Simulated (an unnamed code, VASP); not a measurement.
## One calculation of MgSe, two programs

INCAR

```
PREC     = Accurate       # precision mode
ENCUT    = 600            # plane-wave cutoff, eV
EDIFF    = 1E-6           # SCF threshold, eV
ISMEAR   = 0              # smearing method
SIGMA    = 0.1            # smearing width, eV
LREAL    = F              # projectors in reciprocal space
LASPH    = T              # aspherical terms in the spheres
NELM     = 120            # most SCF steps
ALGO     = Normal         # electronic algorithm
ISIF     = 2              # what is computed and relaxed
LWAVE    = F              # write WAVECAR
LCHARG   = F              # write CHGCAR
GGA      = PS             # functional
NBANDS   = 16             # bands
GGA_COMPAT= F
```

KPOINTS

```
Automatic mesh
0
Gamma
  4 4 4
```

POSCAR

```
MgSe
1.0
    4.0133718485      0.0000000000      0.0000000000
    0.0000000000      5.6757649233      0.0000000000
    0.0000000000      0.0000000000      4.3517934713
Mg Se
2 2
Direct
    0.0000000000      0.0000000000      0.0000000000
    0.5000000000      0.5000000000      0.4999899000
    0.5000000000      0.2500000000      0.0000000000
    0.0000000000      0.7500000000      0.4999899000
```

Input for the unnamed code:

```yaml
crystal:
  lattice:
    - [4.0133718485, 0.0, 0.0]
    - [0.0, 5.6757649233, 0.0]
    - [0.0, 0.0, 4.3517934713]
  atoms:
    - { symbol: Mg, position: [0.0, 0.0, 0.0] }
    - { symbol: Se, position: [0.5, 0.25, 0.0] }
    - { symbol: Mg, position: [0.5, 0.5, 0.4999899] }
    - { symbol: Se, position: [0.0, 0.75, 0.4999899] }
basis:
  ecutwfc: 420
kpoints:
  mp_grid: { grid: [4, 4, 4] }
hamiltonian:
  xc: pbesol
  pseudopotentials: { kind: paw, paw: { folder: soft_1 } }
scf:
  occupations: { method: gaussian, width: 0.1 }
output:
  forces: true
  stress: true
  eigenvalues: true
```

Alike in both runs: task single point; functional PBEsol; k mesh 4 × 4 × 4; occupations gaussian, width 0.1 eV; no spin polarisation.

```csv
,VASP,unnamed code
version,VASP 6.6.1,unnamed code
potentials or method,"VASP PAW PBE potentials, release 64 (Mg, Se), cutoff 600 eV","scalar-relativistic, plane waves, PAW"
valence electrons in the cell,16,52
```

```csv
,VASP,unnamed code,unnamed code less VASP
gap on the k mesh at the Fermi level (eV),2.60,2.60,-0.003
least direct gap on the mesh (eV),2.60,2.60,-0.003
pressure (GPa),3.3,3.2,-0.04
rms of the force components (eV/Å),0.351,0.348,-0.0031
```

VASP's potentials were made for PBE, not for PBEsol, and the unnamed code warns of the same on its side. VASP's potentials hold 16 valence electrons a cell and the unnamed code's 52, so a difference there can come from the potentials and not from the codes. The unnamed code's warnings: structure snapped to symmetry.

Cost of the runs:

- unnamed code: 0.78 s of wall time on 6 threads of an Intel Xeon 6975P-C (Granite Rapids), started by `dft run input.yaml --threads 6 --pin off --max-ram 17408MiB --backend cpu --events-out ev --progress --plain --runs-dir out`.

Each run was timed once on a host shared with other jobs, which can slow it. A run may also have computed things that aren't shown. The unnamed code was a development build. These times show the scale of the cost.
